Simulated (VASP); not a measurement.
# Cu (P2/m) in VASP: elastic constants with PBEsol

Aim: the elastic constants of Cu with PBEsol.

All numbers are computed with VASP 6.6.1; they aren't measurements. Logs are shortened: lines on timing, memory, paths and dates and some standing lists are left out, and cuts for length are marked.

**1. The cell of the first run**

The structure is monoclinic, space group P2/m (No. 10). Conventional cell: a = 11.570 Å, b = 2.238 Å, c = 22.224 Å, α = 90.00°, β = 101.93°, γ = 90.00°. Cu (site symmetry 2/m) has 2 Cu at 2.24 Å within 3.0 Å.

**2. Elastic constants, PBEsol**

The input, INCAR:

```
PREC     = Accurate       # precision mode
ENCUT    = 600            # plane-wave cutoff, eV
EDIFF    = 1E-8           # SCF threshold, eV
ISMEAR   = -1             # smearing method
SIGMA    = 0.1            # smearing width, eV
LREAL    = F              # projectors in reciprocal space
LASPH    = T              # aspherical terms in the spheres
NELM     = 100            # most SCF steps
ALGO     = Normal         # electronic algorithm
ISIF     = 3              # what is computed and relaxed
LWAVE    = F              # write WAVECAR
LCHARG   = F              # write CHGCAR
GGA      = PS             # functional
IBRION   = 6              # ionic algorithm
NFREE    = 2            
POTIM    = 0.015          # step
NSW      = 1              # ionic steps
KPAR     = 4
```

The input, KPOINTS:

```
regular mesh
0
Gamma
  4 19 2
```

The input, POSCAR:

```
Cu
1.0
   11.5702539500      0.0000000000      0.0000000000
    0.0000000000      2.2382121000      0.0000000000
   -4.5956239400      0.0000000000     21.7433883500
Cu
1
Direct
    0.5000000003      0.5000000000      0.4999999998
```

Potentials or basis: VASP PAW PBE potentials, release 64 (Cu).

Run with:

```
cat potpaw_PBE.64/Cu/POTCAR > POTCAR
mpirun -np 4 vasp_std > vasp.out
```

OUTCAR:

```text
PREC = Accurate
   ENCUT = 600
   EDIFF = 1E-8
   ISMEAR = -1
   LREAL = F
   LASPH = T
   NELM = 100
   ISIF = 3
   GGA = PS
   IBRION = 6
   NFREE = 2
   POTIM = 0.015
   NSW = 1

 ion  position               nearest neighbor table
   1  0.500  0.500  0.500-

  LATTYP: Found a simple monoclinic cell.
 ALAT       =    11.5702539500
 B/A-ratio  =     0.1934453738
 C/A-ratio  =     1.9207652505
 COS(beta)  =    -0.2067889375

  Lattice vectors:

 A1 = (  11.5702539500,   0.0000000000,   0.0000000000)
 A2 = (   0.0000000000,   2.2382121000,   0.0000000000)
 A3 = (  -4.5956239400,   0.0000000000,  21.7433883500)

Analysis of symmetry for initial positions (statically):
=====================================================================
 Subroutine PRICEL returns:
 Original cell was already a primitive cell.

 Routine SETGRP: Setting up the symmetry group for a
 simple monoclinic supercell.

 Subroutine GETGRP returns: Found  4 space group operations
 (whereof  4 operations were pure point group operations)
 out of a pool of  4 trial point group operations.

The static configuration has the point symmetry C_2h.

Analysis of symmetry for dynamics (positions and initial velocities):
=====================================================================
 Subroutine PRICEL returns:
 Original cell was already a primitive cell.

 Routine SETGRP: Setting up the symmetry group for a
 simple monoclinic supercell.

 Subroutine GETGRP returns: Found  4 space group operations
 (whereof  4 operations were pure point group operations)
 out of a pool of  4 trial point group operations.

The dynamic configuration has the point symmetry C_2h.

 Subroutine INISYM returns: Found  4 space group operations
 (whereof  4 operations are pure point group operations),
 and found     1 'primitive' translations

----------------------------------------------------------------------------------------

                                     Primitive cell

  volume of cell :     563.0816

  direct lattice vectors                    reciprocal lattice vectors
    11.570253950  0.000000000  0.000000000     0.086428526  0.000000000  0.018267300
     0.000000000  2.238212100  0.000000000     0.000000000  0.446785182  0.000000000
    -4.595623940  0.000000000 21.743388350     0.000000000  0.000000000  0.045990992

  length of vectors
    11.570253950  2.238212100 22.223741727     0.088337899  0.446785182  0.045990992

  position of ions in fractional coordinates (direct lattice)
     0.500000000  0.500000000  0.500000000

  ion indices of the primitive-cell ions
   primitive index   ion index
                 1           1

----------------------------------------------------------------------------------------

 KPOINTS: regular mesh

Automatic generation of k-mesh.
 Grid dimensions read from file:
 generate k-points for:    4   19    2

 Generating k-lattice:

  Cartesian coordinates                     Fractional coordinates (reciprocal lattice)
     0.021607132  0.000000000  0.004566825     0.250000000  0.000000000 -0.000000000
     0.000000000  0.023515010  0.000000000     0.000000000  0.052631579  0.000000000
[... 98 lines left out ...]

 number of electron      10.9999999 magnetization

 Free energy of the ion-electron system (eV)
  ---------------------------------------------------
  ext. energy  EPLUGINS =         0.00000000
  ---------------------------------------------------
  free energy    TOTEN  =        -1.96349320 eV

  energy without entropy =       -1.91564846  energy(sigma->0) =       -1.93957083

------------------------ aborting loop because EDIFF is reached ----------------------------------------

  FORCE on cell =-STRESS in cart. coord.  units (eV):
  Direction    XX          YY          ZZ          XY          YZ          ZX
  --------------------------------------------------------------------------------------
  -------------------------------------------------------------------------------------
  Total       -0.0052422      0.3449287     -0.0025869      0.0000000      0.0000000      0.0000825
  in kB       -0.0149160      0.9814509     -0.0073607      0.0000000      0.0000000      0.0002348
  external PRESSURE =       0.3197247 kB  Pullay stress =       0.0000000 kB
[... 86 lines left out ...]
  FREE ENERGIE OF THE ION-ELECTRON SYSTEM (eV)
  ---------------------------------------------------
  free  energy   TOTEN  =        -1.9635795013 eV

  energy  without entropy=       -1.9157350573  energy(sigma->0) =       -1.93965728

[... ionic steps 4 to 16 ...]

--------------------------------------- Ionic step       17  -------------------------------------------

 number of electron      10.9999994 magnetization

------------------------ aborting loop because EDIFF is reached ----------------------------------------
[... 65 lines left out ...]
--------------------------------------- Ionic step       19  -------------------------------------------

 number of electron      11.0000007 magnetization

 Free energy of the ion-electron system (eV)
  ---------------------------------------------------
  ext. energy  EPLUGINS =         0.00000000
  ---------------------------------------------------
  free energy    TOTEN  =        -1.96350845 eV

  energy without entropy =       -1.91566372  energy(sigma->0) =       -1.93958609

 E-fermi :  -5.0279     XC(G=0):  -0.7333

 val. band max:       -5.1175118229   @ k =   0.5000   0.2632   0.0000
 cond. band min:      -4.3614197633   @ k =   0.0000   0.3158   0.5000
 fundamental gap:      0.7560920595
 Fermi energy:        -5.0279255178

 k-point     1 :       0.0000    0.0000    0.0000
  band No.  band energies     occupation
      1      -8.6735      2.00000
      2      -6.2614      1.99999
      3      -6.0641      1.99994
      4      -6.0641      1.99994
      5      -5.1978      1.69073
      6      -5.1978      1.69072
      7      -2.1277      0.00000
      8      -2.1210      0.00000
      9       0.0352      0.00000
[... 265 lines left out ...]
 k-point    24 :       0.5000    0.3684    0.0000
  band No.  band energies     occupation
      1      -6.8169      2.00000
      2      -6.8169      2.00000
      3      -5.7091      1.99780
      4      -5.7091      1.99780
      5      -5.5915      1.99289
      6      -3.3056      0.00000
      7       2.4338      0.00000
      8       2.4473      0.00000
      9       4.2637      0.00000

 [... further k-points ...]

------------------------ aborting loop because EDIFF is reached ----------------------------------------

  FORCE on cell =-STRESS in cart. coord.  units (eV):
  Direction    XX          YY          ZZ          XY          YZ          ZX
  --------------------------------------------------------------------------------------
  -------------------------------------------------------------------------------------
  Total       -0.0049857      0.3451180     -0.0035457      0.0000000      0.0000000     -0.0002036
  in kB       -0.0141862      0.9819894     -0.0100887      0.0000000      0.0000000     -0.0005793
  external PRESSURE =       0.3192382 kB  Pullay stress =       0.0000000 kB
[... 16 lines left out ...]
  FREE ENERGIE OF THE ION-ELECTRON SYSTEM (eV)
  ---------------------------------------------------
  free  energy   TOTEN  =        -1.9635084479 eV

  energy  without entropy=       -1.9156637246  energy(sigma->0) =       -1.93958609

 INTERNAL STRAIN TENSORS FROM STRAINED CELLS
 ============================================

 INTERNAL STRAIN TENSOR FOR ION    1 for displacements in x,y,z  (eV/Angst):
          X           Y           Z          XY          YZ          ZX
  --------------------------------------------------------------------------------
  x    -0.00000     0.00000     0.00000     0.00000     0.00000     0.00000
  y     0.00000     0.00000     0.00000    -0.00000     0.00000     0.00000
  z     0.00000     0.00000     0.00000     0.00000     0.00000     0.00000

 INTERNAL STRAIN TENSORS FROM DISPLACED ATOMS
 ============================================

 INTERNAL STRAIN TENSOR FOR ION    1 for displacements in x,y,z  (eV/Angst):
          X           Y           Z          XY          YZ          ZX
  --------------------------------------------------------------------------------
  x     0.00000     0.00000     0.00000     0.00000     0.00000     0.00000
  y     0.00000     0.00000     0.00000     0.00000     0.00000     0.00000
  z     0.00000     0.00000     0.00000     0.00000     0.00000     0.00000

 Eigenvectors and eigenvalues of the dynamical matrix
 ----------------------------------------------------

   1 f  =    0.000000 THz     0.000000 2PiTHz    0.000000 cm-1     0.000000 meV
             X         Y         Z           dx          dy          dz
      3.487315  1.119106 10.871694    -0.007506    0.000000   -0.999972

   2 f  =    0.000000 THz     0.000000 2PiTHz    0.000000 cm-1     0.000000 meV
             X         Y         Z           dx          dy          dz
      3.487315  1.119106 10.871694     0.000000    1.000000    0.000000

   3 f/i=    0.000000 THz     0.000000 2PiTHz    0.000000 cm-1     0.000000 meV
             X         Y         Z           dx          dy          dz
      3.487315  1.119106 10.871694    -0.999972    0.000000    0.007506

--------------------------------------------------------------------------------------------------------

 ELASTIC MODULI CONTR FROM IONIC RELAXATION (kBar)
 Direction    XX          YY          ZZ          XY          YZ          ZX
 --------------------------------------------------------------------------------
 XX           0.0000      0.0000      0.0000      0.0000      0.0000      0.0000
 YY           0.0000      0.0000      0.0000      0.0000      0.0000      0.0000
 ZZ           0.0000      0.0000      0.0000      0.0000      0.0000      0.0000
 XY           0.0000      0.0000      0.0000      0.0000      0.0000      0.0000
 YZ           0.0000      0.0000      0.0000      0.0000      0.0000      0.0000
 ZX           0.0000      0.0000      0.0000      0.0000      0.0000      0.0000
 --------------------------------------------------------------------------------

 TOTAL ELASTIC MODULI (kBar)
 Direction    XX          YY          ZZ          XY          YZ          ZX
 --------------------------------------------------------------------------------
 XX          -0.2965     -0.0798     -0.1416      0.0000      0.0000      0.0195
 YY          -0.0798    101.0224     -0.1552      0.0000      0.0000     -0.0107
 ZZ          -0.1416     -0.1552     -0.5156      0.0000      0.0000     -0.0043
 XY           0.0000      0.0000      0.0000     -0.0654     -0.0101      0.0000
 YZ           0.0000      0.0000      0.0000     -0.0101     -1.1238      0.0000
 ZX           0.0195     -0.0107     -0.0043      0.0000      0.0000     -0.1200
 --------------------------------------------------------------------------------
```

Run time: 43 min. Hardware: 4 MPI ranks of Intel Xeon Platinum 8488C (Sapphire Rapids), shared host; peak memory 1.1 GiB.

Results:

* Voigt bulk modulus: 1 GPa

Elastic tensor in Voigt notation (GPa, in the Cartesian axes of the cell as first typed):
```
 0  0  0  0  0  0
 0 10  0  0  0  0
 0  0  0  0  0  0
 0  0  0  0  0  0
 0  0  0  0  0  0
 0  0  0  0  0  0
```

Clamped-ion elastic tensor (GPa):
```
 0  0  0  0  0  0
 0 10  0  0  0  0
 0  0  0  0  0  0
 0  0  0  0  0  0
 0  0  0  0  0  0
 0  0  0  0  0  0
```

Pressure term: the cell is under a pressure of 0.03 GPa, the mean of the first three numbers on the first "in kB" line of OUTCAR. By convention, VASP's IBRION = 6 tables give the curvature of the energy in logarithmic strain, while the moduli and stability follow from the slopes of stress against strain. In a stressed cell the two differ by the pressure in the nine constants of the upper-left block (C11, C12, …, C33). So 0.03 GPa was added to those nine, and the others, such as C44, are unchanged. The table in the OUTCAR excerpt is as VASP printed it.

Caveat: the elastic tensor has a negative eigenvalue, so either the cell is unstable as it stands or the mesh is too thin; the PAW data sets were made with another functional, which shifts forces and pressure a little.
